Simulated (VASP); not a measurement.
A run of VASP 6.6.1:

File INCAR:

```
SYSTEM = Si
PREC     = Accurate       ! precision mode
ENCUT    = 520            ! plane-wave cutoff, eV
EDIFF    = 1E-6           ! SCF threshold, eV
ISMEAR   = 0              ! smearing method
SIGMA    = 0.15           ! smearing width, eV
LREAL    = .False.        ! projectors in reciprocal space
LASPH    = .True.         ! aspherical terms in the spheres
NELM     = 80             ! most SCF steps
ALGO     = Fast           ! electronic algorithm
ISIF     = 2              ! what is computed and relaxed
LWAVE    = .False.        ! write WAVECAR
LCHARG   = .False.        ! write CHGCAR
NBANDS   = 11             ! bands
```

Contents of KPOINTS:

```
regular mesh
0
Gamma
  26 26 26
  0 0 0
```

POSCAR

```
Si
1.0
   -2.5015362239      2.5015362239      1.3705641976
    2.5015362239     -2.5015362239      1.3705641976
    2.5015362239      2.5015362239     -1.3705641976
Si
2
Direct
    0.2500000000      0.7500000000      0.5000000000
    0.5000000000      0.5000000000      0.0000000000
```

Potentials or basis: VASP PAW LDA potentials, release 64 (Si).

Launch:

```console
$ cat potpaw_LDA.64/Si/POTCAR > POTCAR
$ mpirun -np 1 vasp_std > vasp.out
```

Hardware: 1 thread of Oxide Virtual Turin-like Processor, on a shared host.

Task: Estimate the wall time of this run.

Result: It took 11 min on 1 thread of Oxide Virtual Turin-like Processor, with other jobs on the host, peak memory 0.43 GiB. Counts: scf iterations 12, k points 1330.
